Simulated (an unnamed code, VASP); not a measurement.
In3GaP4: VASP beside the unnamed code

```
Ga P In
1.0
    -2.89685    2.89685    5.78403
     2.89685   -2.89685    5.78403
     2.89685    2.89685   -5.78403
Ga P In
1 4 3
Direct
  0.00000 0.00000 0.00000
  0.35589 0.35589 0.47265
  0.11677 0.64411 0.00000
  0.88323 0.88323 0.52735
  0.64411 0.11677 0.00000
  0.75000 0.25000 0.50000
  0.50000 0.50000 0.00000
  0.25000 0.75000 0.50000
```

Alike in both runs: task single point; functional PBE; k mesh 6 × 6 × 6; no spin polarisation.

|  | VASP | unnamed code |
| --- | --- | --- |
| version | VASP 6.6.1 | unnamed code |
| potentials or method | VASP PAW PBE potentials, release 64 (Ga_d, P, In_d) | plane waves, PAW |
| plane-wave cutoff (eV) | 520 | 420 |
| occupations | gaussian, width 0.01 eV | fixed |
| valence electrons in the cell | 72 | 72 |

```tsv
	VASP	unnamed code	unnamed code less VASP
gap on the k mesh at the Fermi level (eV)	0.80	0.80	+0.003
pressure (GPa)	1.8	1.8	+0.04
rms of the force components (eV/Å)	0.010	0.009	-0.0009
```

Run times:

|  | VASP | unnamed code |
| --- | --- | --- |
| wall time | not given | 18 s |
| run on | 1 core | 2 threads |
| processor | Intel Xeon Platinum 8488C (Sapphire Rapids) | Arm Neoverse V2 |
| launch command | `mpirun -np 1 vasp_std > vasp.out` | `dft run input.yaml --threads 2 --pin off --max-ram 3686MiB --backend cpu --events-out ev --progress --plain --runs-dir out` |

Each time is that of a single run on a host shared with other jobs, which can slow it. A run may also have computed things that aren't shown. The unnamed code was a development build. These times show the scale of the cost.
